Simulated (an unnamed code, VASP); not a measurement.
AlGaN2 in VASP and in the unnamed code

```
CELL_PARAMETERS angstrom
3.19617 0.00000 0.00000
0.00000 3.19617 0.00000
0.00000 0.00000 4.49787
ATOMIC_POSITIONS crystal
Al 0.50000 0.50000 0.50000
Ga 0.00000 0.00000 0.00000
N 0.50000 0.00000 0.74007
N 0.00000 0.50000 0.25993
```

Alike in both runs: functional LDA; k mesh 8 × 8 × 6; occupations gaussian, width 0.05 eV; no spin polarisation.

The unnamed code relaxed the structure, and its values are those at the end. VASP's run is a single point on that final structure, the one shown.

|  | VASP | unnamed code |
| --- | --- | --- |
| version | VASP 6.6.1 | unnamed code |
| potentials or method | VASP PAW LDA potentials, release 64 (Al, Ga_d, N), cutoff 520 eV | scalar-relativistic, plane waves, PAW |
| valence electrons in the cell | 26 | 26 |

VASP gave:

| Item | Value |
| --- | --- |
| gap on the k mesh at the Fermi level (eV) | 2.50 |
| least direct gap on the mesh (eV) | 2.50 |
| pressure (GPa) | -12.9 |
| rms of the force components (eV/Å) | 0.008 |

What did the unnamed code give for the same quantities?

gap on the k mesh at the Fermi level (eV): 2.49; least direct gap on the mesh (eV): 2.49; pressure (GPa): -13.6; rms of the force components (eV/Å): 0.003.

LDA's correlation is that of Perdew and Zunger in VASP and of Perdew and Wang (1992) in the unnamed code. The unnamed code's warnings: stress scf threshold loose.

Cost of the runs:

|  | VASP | unnamed code |
| --- | --- | --- |
| wall time | not given | 10 s |
| run on | 1 core | 1 thread |
| processor | Intel Xeon 6975P-C | AMD EPYC 7R43 (Zen 3) |
| launch command | `mpirun -np 1 vasp_std > vasp.out` | `dft run input.yaml --threads 1 --pin off --max-ram 2048MiB --backend cpu --events-out ev --progress --plain --runs-dir out` |

Each time is that of a single run on a shared host, so it is rough. The unnamed code's time covers its whole relaxation, of 2 steps. The unnamed code was a development build. These times show the scale of the cost.
